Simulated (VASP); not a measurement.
Set up this calculation in VASP 6.6.1, as the native input.

```
Task                   : single point
Functional             : PBE
Potentials or basis    : VASP PAW PBE potentials, release 64 (Al)
Cutoff                 : 520 eV
k mesh                 : 26 × 26 × 26
Occupations            : gaussian, width 0.1 eV
Spin                   : no spin polarisation
Dipole correction      : no
Further INCAR settings : ALGO = Fast; EDIFF = 1e-06; NBANDS = 8
```

The structure of Al lies in POSCAR:

```
Al
1.0
   -1.4288718164      1.4288718164      2.0199313761
    1.4288718164     -1.4288718164      2.0199313761
    1.4288718164      1.4288718164     -2.0199313761
Al
1
Direct
    0.0000000000      0.0000000000      0.0000000000
```

The input as run:

INCAR

```
SYSTEM = Al
PREC     = Accurate       ! precision mode
ENCUT    = 520            ! plane-wave cutoff, eV
EDIFF    = 1E-6           ! SCF threshold, eV
ISMEAR   = 0              ! smearing method
SIGMA    = 0.1            ! smearing width, eV
LREAL    = .False.        ! projectors in reciprocal space
LASPH    = .True.         ! aspherical terms in the spheres
NELM     = 60             ! most SCF steps
ALGO     = Fast           ! electronic algorithm
ISIF     = 2              ! what is computed and relaxed
LWAVE    = .False.        ! write WAVECAR
LCHARG   = .True.         ! write CHGCAR
GGA      = PE             ! functional
LELF     = .True.         ! ELF
LVHAR    = .True.       
NBANDS   = 8              ! bands
```

KPOINTS

```
regular mesh
0
Gamma
  26 26 26
  0 0 0
```

Potentials or basis: VASP PAW PBE potentials, release 64 (Al).

Run with:

```bash
$ cat potpaw_PBE.64/Al/POTCAR > POTCAR
$ mpirun -np 1 vasp_std > vasp.out
```

It gave:

```yaml
Pressure: 0.0 GPa
Band_gap_on_the_k_mesh: zero (an odd number of electrons rules out a gap without spin polarisation)
```

Wall time 47 s on 1 thread of Intel(R) Xeon(R) 6975P-C (Granite Rapids), on a shared host, peak memory 0.26 GiB.
